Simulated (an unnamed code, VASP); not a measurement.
**Nb2MoN3 in VASP and in the unnamed code**

```xyz
6
Lattice="2.7450 0.0000 0.0000 0.0000 2.7450 0.0000 0.0000 0.0000 8.1014" Properties=species:S:1:pos:R:3 pbc="T T T"
Nb    0.0000    0.0000    2.6849
Nb    0.0000    0.0000    5.4165
Mo    0.0000    0.0000    0.0000
N     1.3725    1.3725    1.3090
N     1.3725    1.3725    4.0507
N     1.3725    1.3725    6.7924
```

Change from the starting cell: species swapped into the Al3Ni2Pt type (P4/mmm, No. 123).

Alike in both runs: functional PBE; k mesh 4 × 4 × 2; occupations gaussian, width 0.15 eV; collinear spin.

The unnamed code relaxed the structure, and its values are those at the end. VASP's run is a single point on that final structure, the one shown.

|  | VASP | unnamed code |
| --- | --- | --- |
| version | VASP 6.6.1 | unnamed code |
| potentials or method | VASP PAW PBE potentials, release 64 (Nb_sv, Mo_sv, N) | scalar-relativistic, plane waves, PAW |
| plane-wave cutoff (eV) | 600 | 420 |
| valence electrons in the cell | 55 | 55 |

The unnamed code gave:

* gap on the k mesh at the Fermi level (eV): none
* pressure (GPa): -0.3
* rms of the force components (eV/Å): 0.012
* net moment per atom (μB): 0.00

Q: Which values does VASP return?

A: gap on the k mesh at the Fermi level (eV): none; pressure (GPa): -0.6; rms of the force components (eV/Å): 0.019; net moment per atom (μB): 0.00.

A gap of «none» marks a metal or a gap that the smearing closes. The unnamed code's warnings: seeded moment not kept.

The k mesh is coarse, so the values compare programs but aren't converged.

Cost of the runs:

|  | VASP | unnamed code |
| --- | --- | --- |
| wall time | not given | 29 s |
| run on | 1 core | 1 thread |
| processor | Intel Xeon 8259CL | Intel Xeon Platinum 8488C (Sapphire Rapids) |
| launch command | `mpirun -np 1 vasp_std > vasp.out` | `dft run input.yaml --threads 1 --pin off --max-ram 2560MiB --backend cpu --events-out ev --progress --plain --runs-dir out` |

Each time is that of a single run on a host shared with other jobs, which can slow it. The unnamed code's time covers its whole relaxation, of 7 steps. The unnamed code was a development build. These times show the scale of the cost.
